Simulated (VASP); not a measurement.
# NaTi2 (P6/mmm) in VASP: relaxation of cell and atoms with PBE

Aim: the relaxation of cell and atoms of NaTi2 with PBE.

All numbers are computed with VASP 6.6.1; they aren't measurements. Logs are shortened: lines on timing, memory, paths and dates and some standing lists are left out, and cuts for length are marked.

**1. The cell of the first run**

It takes space group P6/mmm (No. 191, hexagonal). Conventional cell: a = 5.162 Å, b = 5.162 Å, c = 2.616 Å, α = 90.00°, β = 90.00°, γ = 120.00°. Within 3.5 Å of Na (site symmetry 6/mmm) lie 2 Na at 2.62 Å and 12 Ti at 3.25 Å. Within 3.5 Å of Ti (site symmetry -6m2) lie 5 Ti at 2.62 to 2.98 Å and 6 Na at 3.25 Å.

**2. Relaxation of cell and atoms, PBE**

INCAR

```
ALGO = Fast
EDIFF = 1E-6
EDIFFG = -0.01
ENCUT = 600
GGA = PE
IBRION = 2
ISIF = 3
ISMEAR = 0
LASPH = T
LCHARG = F
LREAL = F
LWAVE = F
NELM = 100
NSW = 100
PREC = Accurate
SIGMA = 0.1
```

KPOINTS

```
k-points
0
Gamma
  12 12 18
```

POSCAR

```
NaTi2
1.0
    5.1618703581      0.0000000000      0.0000000000
   -2.5809351790      4.4703108611      0.0000000000
    0.0000000000      0.0000000000      2.6157921271
Na Ti
1 2
Direct
    0.0000000000      0.0000000000      0.0000000000
    0.3333333333      0.6666666667      0.5000000000
    0.6666666667      0.3333333333      0.5000000000
```

Potentials or basis: VASP PAW PBE potentials, release 64 (Na_pv, Ti_sv).

Started as:

```
$ cat potpaw_PBE.64/Na_pv/POTCAR potpaw_PBE.64/Ti_sv/POTCAR > POTCAR
$ mpirun -np 1 vasp_std > vasp.out
```

OUTCAR:

```text
EDIFF = 1E-6
   EDIFFG = -0.01
   ENCUT = 600
   GGA = PE
   IBRION = 2
   ISIF = 3
   ISMEAR = 0
   LASPH = T
   LREAL = F
   NELM = 100
   NSW = 100
   PREC = Accurate

 ion  position               nearest neighbor table
   1  0.000  0.000  0.000-
   2  0.333  0.667  0.500-
   3  0.667  0.333  0.500-

  LATTYP: Found a hexagonal cell.
 ALAT       =     5.1618703581
 C/A-ratio  =     0.5067527748

  Lattice vectors:

 A1 = (   5.1618703581,   0.0000000000,   0.0000000000)
 A2 = (  -2.5809351790,   4.4703108611,   0.0000000000)
 A3 = (   0.0000000000,   0.0000000000,   2.6157921271)

Analysis of symmetry for initial positions (statically):
=====================================================================
 Subroutine PRICEL returns:
 Original cell was already a primitive cell.

 Routine SETGRP: Setting up the symmetry group for a
 hexagonal supercell.

 Subroutine GETGRP returns: Found 24 space group operations
 (whereof 24 operations were pure point group operations)
 out of a pool of 24 trial point group operations.

The static configuration has the point symmetry D_6h.

Analysis of symmetry for dynamics (positions and initial velocities):
=====================================================================
 Subroutine PRICEL returns:
 Original cell was already a primitive cell.

 Routine SETGRP: Setting up the symmetry group for a
 hexagonal supercell.

 Subroutine GETGRP returns: Found 24 space group operations
 (whereof 24 operations were pure point group operations)
 out of a pool of 24 trial point group operations.

The dynamic configuration has the point symmetry D_6h.

 Subroutine INISYM returns: Found 24 space group operations
 (whereof 24 operations are pure point group operations),
 and found     1 'primitive' translations

----------------------------------------------------------------------------------------

                                     Primitive cell

  volume of cell :      60.3598

  direct lattice vectors                    reciprocal lattice vectors
     5.161870358  0.000000000  0.000000000     0.193728228  0.111849045  0.000000000
    -2.580935179  4.470310861  0.000000000     0.000000000  0.223698090  0.000000000
     0.000000000  0.000000000  2.615792127     0.000000000  0.000000000  0.382293375

  length of vectors
     5.161870358  5.161870358  2.615792127     0.223698090  0.223698090  0.382293375

  position of ions in fractional coordinates (direct lattice)
     0.000000000  0.000000000  0.000000000
     0.333333333  0.666666667  0.500000000
     0.666666667  0.333333333  0.500000000

  ion indices of the primitive-cell ions
   primitive index   ion index
                 1           1
                 2           2
                 3           3

----------------------------------------------------------------------------------------

 KPOINTS: k-points

Automatic generation of k-mesh.
 Grid dimensions read from file:
 generate k-points for:   12   12   18

 Generating k-lattice:

  Cartesian coordinates                     Fractional coordinates (reciprocal lattice)
     0.016144019  0.009320754  0.000000000     0.083333333 -0.000000000  0.000000000
     0.000000000  0.018641507  0.000000000     0.000000000  0.083333333  0.000000000
     0.000000000  0.000000000  0.021238521     0.000000000  0.000000000  0.055555556

  Length of vectors
     0.018641507  0.018641507  0.021238521

  Shift w.r.t. Gamma in fractional coordinates (k-lattice)
     0.000000000  0.000000000  0.000000000

 Subroutine IBZKPT returns following result:
 ===========================================

 Found    190 irreducible k-points:

 Following reciprocal coordinates:
            Coordinates               Weight
  0.000000  0.000000  0.000000      1.000000
  0.083333  0.000000  0.000000      6.000000
  0.166667 -0.000000  0.000000      6.000000
  0.250000 -0.000000  0.000000      6.000000
  0.333333  0.000000  0.000000      6.000000
  0.416667  0.000000  0.000000      6.000000
[... 16 lines left out ...]
  0.250000 -0.000000  0.055556     12.000000
  0.333333  0.000000  0.055556     12.000000
 [... further k-points ...]
   k-points           NKPTS =    190   k-points in BZ     NKDIM =    190   number of bands    NBANDS=     19
   number of dos      NEDOS =    301   number of ions     NIONS =      3
   total plane-waves  NPLWV =  42336
   dimension x,y,z NGX =    42 NGY =   42 NGZ =   24
   dimension x,y,z NGXF=    84 NGYF=   84 NGZF=   48
   ions per type =               1   2
   NGX,Y,Z   is equivalent  to a cutoff of  13.53, 13.53, 15.25 a.u.
   NGXF,Y,Z  is equivalent  to a cutoff of  27.05, 27.05, 30.51 a.u.
 SYSTEM =  unknown system
   PREC   = accura    normal or accurate (medium, high low for compatibility)
   ISTART =      0    job   : 0-new  1-cont  2-samecut
   ICHARG =      2    charge: 1-file 2-atom 10-const
   ISPIN  =      1    spin polarized calculation?
   LNONCOLLINEAR =      F non collinear calculations
   LSORBIT =      F    spin-orbit coupling
   LASPH  =      T    aspherical Exc in radial PAW
   ENCUT  =  600.0 eV  44.10 Ry    6.64 a.u.  10.31 10.31  5.22*2*pi/ulx,y,z
   NELM   =    100;   NELMIN=  2; NELMDL= -5     # of ELM steps
   EDIFF  = 0.1E-05   stopping-criterion for ELM
   LREAL  =      F    real-space projection
   EDIFFG = -.1E-01   stopping-criterion for IOM
   NSW    =    100    number of steps for IOM
   IBRION =      2    ionic relax: 0-MD 1-quasi-New 2-CG
   NFREE  =      1    steps in history (QN), initial steepest desc. (CG)
   ISIF   =      3    stress and relaxation
   ISYM   =      2    0-nonsym 1-usesym 2-fastsym
   POTIM  = 0.5000    time-step for ionic-motion
   TEBEG  =    0.0;   TEEND  =   0.0 temperature during run
   PSTRESS=    0.0 pullay stress
   NELECT =      31.0000    total number of electrons
   NUPDOWN=      -1.0000    fix difference up-down
   EMIN   =  10.00;   EMAX   =-10.00  energy-range for DOS
   EFERMI =   0.00;   METHOD = LEGACY
   ISMEAR =     0;   SIGMA  =   0.10  broadening in eV -4-tet -1-fermi 0-gaus
   EFERMI_NEDOS =   21; number of points for ismear=-14 and -15
   IALGO  =     68    algorithm
   IMIX   =      4    mixing-type and parameters
     AMIX     =   0.40;   BMIX     =  1.00
     AMIX_MAG =   1.60;   BMIX_MAG =  1.00
  volume/ion in A,a.u.               =      20.12       135.78
  Fermi-wavevector in a.u.,A,eV,Ry     =   1.311030  2.477488 23.385698  1.718800
  Thomas-Fermi vector in A             =   2.441520
   LORBIT       =      0    0 simple, 1 ext, 2 COOP (PROOUT), +10 PAW based schemes
   GGA     = PE    functional components
   LHFCALC =     F    Hartree Fock is set to
   AEXX    =    0.0000 exact exchange contribution
   IVDW    =     0    specifies the selected vdW correction
   LEPSILON=     F    determine dielectric tensor
   LRPA    =     F    only Hartree local field effects (RPA)
 conjugate gradient relaxation of ions
 non-spin polarized calculation
 RMM-DIIS sequential band-by-band and
 Gauss-broadening in eV      SIGMA  =   0.10
  energy-cutoff  :      600.00
  volume of cell :       60.36
 maximum number of plane-waves:      2057
 NGX is ok and might be reduce to    42

--------------------------------------- Ionic step        1  -------------------------------------------

 number of electron      31.0000008 magnetization

 Free energy of the ion-electron system (eV)
  ---------------------------------------------------
  ext. energy  EPLUGINS =         0.00000000
  ---------------------------------------------------
  free energy    TOTEN  =       -14.67390682 eV

  energy without entropy =      -14.65350294  energy(sigma->0) =      -14.66370488

------------------------ aborting loop because EDIFF is reached ----------------------------------------

  FORCE on cell =-STRESS in cart. coord.  units (eV):
  Direction    XX          YY          ZZ          XY          YZ          ZX
  --------------------------------------------------------------------------------------
  -------------------------------------------------------------------------------------
  Total        0.3605629      0.3605629     -1.1419461      0.0000000      0.0000000     -0.0000000
  in kB        9.5706983      9.5706983    -30.3115498      0.0000000      0.0000000     -0.0000000
  external PRESSURE =      -3.7233844 kB  Pullay stress =       0.0000000 kB
[... 96 lines left out ...]
  energy  without entropy=      -14.6770274757  energy(sigma->0) =      -14.68595689

--------------------------------------- Ionic step        4  -------------------------------------------

 number of electron      31.0000007 magnetization

 E-fermi :   5.1660     XC(G=0): -10.0213

 val. band max:        5.1654942510   @ k =   0.2500   0.1667   0.0000
 cond. band min:       5.1763139517   @ k =   0.2500   0.1667   0.3333
 fundamental gap:      0.0108197008
 Fermi energy:         5.1660017630

 k-point     1 :       0.0000    0.0000    0.0000
  band No.  band energies     occupation
      1     -51.6332      2.00000
      2     -51.5918      2.00000
      3     -27.9680      2.00000
      4     -27.9680      2.00000
      5     -27.7922      2.00000
      6     -27.7922      2.00000
[... 11 lines left out ...]
     18       4.9816      1.99089
     19       8.1434      0.00000
[... 540 lines left out ...]
  energy  without entropy=      -14.6771053464  energy(sigma->0) =      -14.68601555

--------------------------------------- Ionic step        5  -------------------------------------------

 number of electron      31.0000010 magnetization

 Free energy of the ion-electron system (eV)
  ---------------------------------------------------
  ext. energy  EPLUGINS =         0.00000000
  ---------------------------------------------------
  free energy    TOTEN  =       -14.69531480 eV

  energy without entropy =      -14.67743891  energy(sigma->0) =      -14.68637686

 E-fermi :   5.1174     XC(G=0):  -9.9949

 val. band max:        5.1137072285   @ k =   0.2500   0.1667   0.0000
 cond. band min:       5.1314028809   @ k =   0.2500   0.1667   0.0556
 fundamental gap:      0.0176956524
 Fermi energy:         5.1174270107

 k-point     1 :       0.0000    0.0000    0.0000
  band No.  band energies     occupation
      1     -51.6925      2.00000
      2     -51.6524      2.00000
      3     -28.0260      2.00000
      4     -28.0260      2.00000
      5     -27.8546      2.00000
      6     -27.8546      2.00000
[... 11 lines left out ...]
     18       4.9296      1.99211
     19       8.0827      0.00000
[... 536 lines left out ...]
  FREE ENERGIE OF THE ION-ELECTRON SYSTEM (eV)
  ---------------------------------------------------
  free  energy   TOTEN  =       -14.6953148023 eV

  energy  without entropy=      -14.6774389116  energy(sigma->0) =      -14.68637686

 reached required accuracy - stopping structural energy minimisation
```

Run time: 36 min. Hardware: 1 thread of Intel Xeon 6975P-C, shared host; peak memory 0.41 GiB.

Results:

- Free energy: -14.6953 eV
- Relaxed volume: 20.02 Å³/atom
- Relaxed cell: a = 5.223 Å, b = 5.223 Å, c = 2.543 Å, α = 90.00°, β = 90.00°, γ = 120.00°
- Space group after relaxing (to 0.1 Å): P6/mmm (No. 191)
- Energy gained by relaxing: 7.1 meV/atom
- Ionic steps: 5
- Pressure after relaxing: 0.0 GPa
- Band gap on the k mesh: zero (an odd number of electrons rules out a gap without spin polarisation)

Step by step:
```
step  energy change (eV)  largest force (eV/Å)  pressure (GPa)  volume (Å³)
   1              0.0000                0.0000           -0.37        60.36
   2             -0.0181                0.0000            0.05        59.94
   3             -0.0210                0.0000            0.25        59.72
   4             -0.0210                0.0000            0.32        59.69
   5             -0.0214                0.0000           -0.02        60.06
```

Final structure:
```yaml
crystal:
  lattice:
    - [5.22257, 0.00000, 0.00000]
    - [-2.61129, 4.52288, 0.00000]
    - [0.00000, 0.00000, 2.54275]
  atoms:
    - { symbol: Na, position: [0.00000, 0.00000, 0.00000] }
    - { symbol: Ti, position: [0.33333, 0.66667, 0.50000] }
    - { symbol: Ti, position: [0.66667, 0.33333, 0.50000] }
```
